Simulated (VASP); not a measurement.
Wanted: the native input for a VASP 6.6.1 run.

- Task: relaxation of cell and atoms
- Functional: PBE
- Potentials or basis: VASP PAW PBE potentials, release 64 (Na_sv, Ca_sv, H_h)
- Cutoff: 1230 eV
- k mesh: 6 × 6 × 6
- Occupations: gaussian, width 0.1 eV
- Spin: no spin polarisation
- Dipole correction: no
- Further INCAR settings: ALGO = Normal; EDIFF = 1e-07; IBRION = 2; EDIFFG = -0.04; NSW = 90; ISIF = 3

The structure of NaCa2H2 lies in POSCAR:

```
NaCa2H2
1.0
    4.6312130500      0.0000000000      0.0000000000
   -2.3156065300      4.0107481500      0.0000000000
    0.0000000000      0.0000000000      3.7054970600
Na Ca H
1 2 2
Direct
    0.0000000000      0.0000000000      0.6483049900
    0.3333333300      0.6666666700      0.0467269100
    0.6666666700      0.3333333300      0.0467269100
    0.3333333300      0.6666666700      0.6211387100
    0.6666666700      0.3333333300      0.6211387100
```

The cell was generated, and may not be a known phase.

The input as run:

INCAR

```
PREC = Accurate ; ENCUT = 1230
EDIFF = 1E-7 ; ISMEAR = 0
SIGMA = 0.1 ; LREAL = F
LASPH = T ; NELM = 120
ALGO = Normal ; ISIF = 3
LWAVE = F ; LCHARG = F
GGA = PE ; IBRION = 2
NSW = 90 ; EDIFFG = -0.04
GGA_COMPAT = F ; NELMIN = 4
```

KPOINTS

```
regular mesh
0
Gamma
  6 6 6
```

Potentials or basis: VASP PAW PBE potentials, release 64 (Na_sv, Ca_sv, H_h).

Launch:

```console
$ cat potpaw_PBE.64/Na_sv/POTCAR potpaw_PBE.64/Ca_sv/POTCAR potpaw_PBE.64/H_h/POTCAR > POTCAR
$ mpirun -np 1 vasp_std > vasp.out
```

It gave:

```
Relaxed volume                        : 29.16 Å³/atom
Relaxed cell                          : a = 6.331 Å, b = 6.331 Å, c = 4.201 Å, α = 90.00°, β = 90.00°, γ = 120.00°
Space group after relaxing (to 0.1 Å) : P6mm (No. 183)
Energy gained by relaxing             : 977.2 meV/atom
Ionic steps                           : 10
Pressure after relaxing               : 0.1 GPa
Largest force after relaxing          : 0.031 eV/Å
Band gap on the k mesh                : zero (an odd number of electrons rules out a gap without spin polarisation)
```

Caveat: the volume moved by over 15 % at a fixed basis, so the end points are rough.

It took 9.9 min on 1 thread of Intel(R) Xeon(R) 6975P-C (Granite Rapids) (shared host), peak memory 0.46 GiB.
